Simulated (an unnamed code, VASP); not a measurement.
## SnO2: VASP beside the unnamed code

File INCAR:

```
  PREC = Accurate
  ENCUT = 520
  EDIFF = 1E-6
  ISMEAR = 0
  SIGMA = 0.02
  LREAL = False
  LASPH = True
  NELM = 60
  ALGO = Normal
  ISIF = 2
  LWAVE = False
  LCHARG = True
  GGA = PS
  LELF = True
  LVHAR = True
  NBANDS = 35
```

KPOINTS

```
Automatic mesh
0
Gamma
  6 6 8
```

The input POSCAR:

```
SnO2
1.0
    4.7686576438      0.0000000000      0.0000000000
    0.0000000000      4.7700658055      0.0000000000
    0.0000000000      0.0000000000      3.2119791413
Sn O
2 4
Direct
    0.5000000000      0.5000000000      0.5000000000
    0.0000000000      0.0000000000      0.0000000000
    0.3062100025      0.3063470845      0.0000000000
    0.8062100025      0.1936529155      0.5000000000
    0.1937899975      0.8063470845      0.5000000000
    0.6937899975      0.6936529155      0.0000000000
```

Input for the unnamed code:

```yaml
crystal:
  lattice:
    - [4.7686576565, 0.0, 0.0]
    - [0.0, 4.7700658059, 0.0]
    - [0.0, 0.0, 3.2119791476]
  atoms:
    - { symbol: Sn, position: [0.5, 0.5, 0.5] }
    - { symbol: Sn, position: [0.0, 0.0, 0.0] }
    - { symbol: O, position: [0.3062100026, 0.3063470806, 0.0] }
    - { symbol: O, position: [0.8062100026, 0.1936529194, 0.5] }
    - { symbol: O, position: [0.1937899974, 0.8063470806, 0.5] }
    - { symbol: O, position: [0.6937899974, 0.6936529194, 0.0] }
basis:
  ecutwfc: 420
kpoints:
  mp_grid: { grid: [6, 6, 8] }
  band_path: { path: [VBM, CBM], npoints: 2 }
hamiltonian:
  xc: pbesol
scf:
  occupations: { method: gaussian, width: 0.02 }
output:
  forces: true
  stress: true
  eigenvalues: true
checkpoint:
  read: start.run
  write: ck
  compress: false
  write_wavefunctions: false
  write_every: 100000
```

Alike in both runs: task single point; functional PBEsol; k mesh 6 × 6 × 8; occupations gaussian, width 0.02 eV; no spin polarisation.

|  | VASP | unnamed code |
| --- | --- | --- |
| version | VASP 6.6.1 | unnamed code |
| potentials or method | VASP PAW PBE potentials, release 64 (Sn_d, O) | scalar-relativistic, plane waves, PAW |
| plane-wave cutoff (eV) | 520 | 420 |
| valence electrons in the cell | 52 | 52 |

|  | VASP | unnamed code | unnamed code less VASP |
| --- | --- | --- | --- |
| gap on the k mesh at the Fermi level (eV) | 0.91 | 0.92 | +0.007 |
| least direct gap on the mesh (eV) | 0.91 | 0.92 | +0.007 |
| pressure (GPa) | 0.6 | 0.0 | -0.60 |
| traceless stress, the component that is largest in VASP (GPa) | 0.22 | 0.01 | -0.214 |
| rms of the force components (eV/Å) | 0.007 | 0.000 | -0.0073 |

VASP's potentials were made for PBE, not for PBEsol. Atom by atom the forces differ by 0.007 eV/Å (rms over components). The functional is the same, so the differences come from potentials, cutoffs and numerics.

How long it took:

- unnamed code: 12 s of wall time on 1 thread of an Arm Neoverse V2, started by `dft run input.yaml --threads 1 --pin off --max-ram 2560MiB --backend cpu --events-out ev --progress --plain --runs-dir out`.

Each run was timed once on a host shared with other jobs, which can slow it. A time includes anything else that the run computed. The unnamed code was a development build. These times show the scale of the cost.
